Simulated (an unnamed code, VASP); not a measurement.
One calculation of Ir, two programs

```
Ir
1.0
     0.00000   -1.91970   -1.91970
    -1.91970    0.00000   -1.91970
     1.91970    1.91970   -3.83940
Ir
2
Direct
  0.53988 0.53988 0.49999
  0.96012 0.96012 0.00001
```

Change from the starting cell: mode 4 (116.2 1/cm) frozen in, largest displacement +0.188 Å.

Alike in both runs: task single point; functional PBE; k mesh 24 × 24 × 20; occupations gaussian, width 0.15 eV; no spin polarisation.

|  | VASP | unnamed code |
| --- | --- | --- |
| version | VASP 6.6.1 | unnamed code |
| potentials or method | VASP PAW PBE potentials, release 64 (Ir) | scalar-relativistic, plane waves, PAW |
| plane-wave cutoff (eV) | 520 | 420 |
| valence electrons in the cell | 18 | 34 |

The unnamed code gave:

- gap on the k mesh at the Fermi level (eV): none
- pressure (GPa): 14.8
- traceless stress, the component that is largest in VASP (GPa): 9.32
- rms of the force components (eV/Å): 0.899

What did VASP give for the same quantities?

gap on the k mesh at the Fermi level (eV): none; pressure (GPa): 15.5; traceless stress, the component that is largest in VASP (GPa): 9.33; rms of the force components (eV/Å): 0.898.

Atom by atom the forces differ by 0.001 eV/Å (rms over components). A gap of «none» marks a metal or a gap that the smearing closes. VASP's potentials hold 18 valence electrons a cell and the unnamed code's 34, so a difference there can come from the potentials and not from the codes.

Spin-orbit coupling is off throughout.

How long it took:

- unnamed code: 36 s of wall time on 2 threads of an Intel Xeon at 2.7 GHz, started by `dft run input.yaml --threads 2 --pin off --max-ram 5120MiB --backend cpu --events-out ev --progress --plain --runs-dir out`.

Each time is that of a single run on a host shared with other jobs, which can slow it. A time includes anything else that the run computed. The unnamed code was a development build. These times show the scale of the cost.
